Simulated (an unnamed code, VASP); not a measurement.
## One calculation of InP, two programs

INCAR

```
PREC = Accurate
ENCUT = 520
EDIFF = 1E-6
ISMEAR = 0
SIGMA = 0.05
LREAL = F
LASPH = T
NELM = 60
ALGO = Normal
ISIF = 2
LWAVE = F
LCHARG = F
GGA = CA
NBANDS = 16
```

KPOINTS

```
regular mesh
0
Gamma
  12 12 12
```

File POSCAR:

```
InP
1.0
    0.0000000000      2.5098339926      3.0108373232
    3.0108373232      0.0000000000      3.0108373232
    3.0108373232      2.5098339926      0.0000000000
In P
1 1
Direct
    0.0000000000      0.0000000000      0.0000000000
    0.7500000000      0.7500000000      0.7500000000
```

Input for the unnamed code:

```yaml
crystal:
  lattice:
    - [0.0, 2.5098339926, 3.0108373232]
    - [3.0108373232, 0.0, 3.0108373232]
    - [3.0108373232, 2.5098339926, 0.0]
  atoms:
    - { symbol: In, position: [0.0, 0.0, 0.0] }
    - { symbol: P, position: [0.75, 0.75, 0.75] }
basis:
  ecutwfc: 420
kpoints:
  mp_grid: { grid: [12, 12, 12] }
hamiltonian:
  xc: lda
  pseudopotentials: { kind: paw, paw: { folder: soft_1 } }
scf:
  occupations: { method: gaussian, width: 0.05 }
output:
  forces: true
  stress: true
  eigenvalues: true
```

Alike in both runs: task single point; functional LDA; k mesh 12 × 12 × 12; occupations gaussian, width 0.05 eV; no spin polarisation.

```csv
,VASP,unnamed code
version,VASP 6.6.1,unnamed code
potentials or method,"VASP PAW LDA potentials, release 64 (In_d, P), cutoff 520 eV","scalar-relativistic, plane waves, PAW"
valence electrons in the cell,18,18
```

|  | VASP | unnamed code | unnamed code less VASP |
| --- | --- | --- | --- |
| gap on the k mesh at the Fermi level (eV) | 0.22 | 0.22 | -0.003 |
| least direct gap on the mesh (eV) | 0.52 | 0.49 | -0.032 |
| pressure (GPa) | 5.9 | 5.9 | -0.02 |
| traceless stress, the component that is largest in VASP (GPa) | 2.94 | 2.96 | +0.017 |

LDA's correlation is that of Perdew and Zunger in VASP and of Perdew and Wang (1992) in the unnamed code.

Time and hardware:

- unnamed code: 6.9 s of wall time on 1 thread of an Intel Xeon 6975P-C (Granite Rapids), started by `dft run input.yaml --threads 1 --pin off --max-ram 2048MiB --backend cpu --events-out ev --progress --plain --runs-dir out`.

Each run was timed once on a shared host, so it is rough. A time includes anything else that the run computed. The unnamed code was a development build. These times show the scale of the cost.
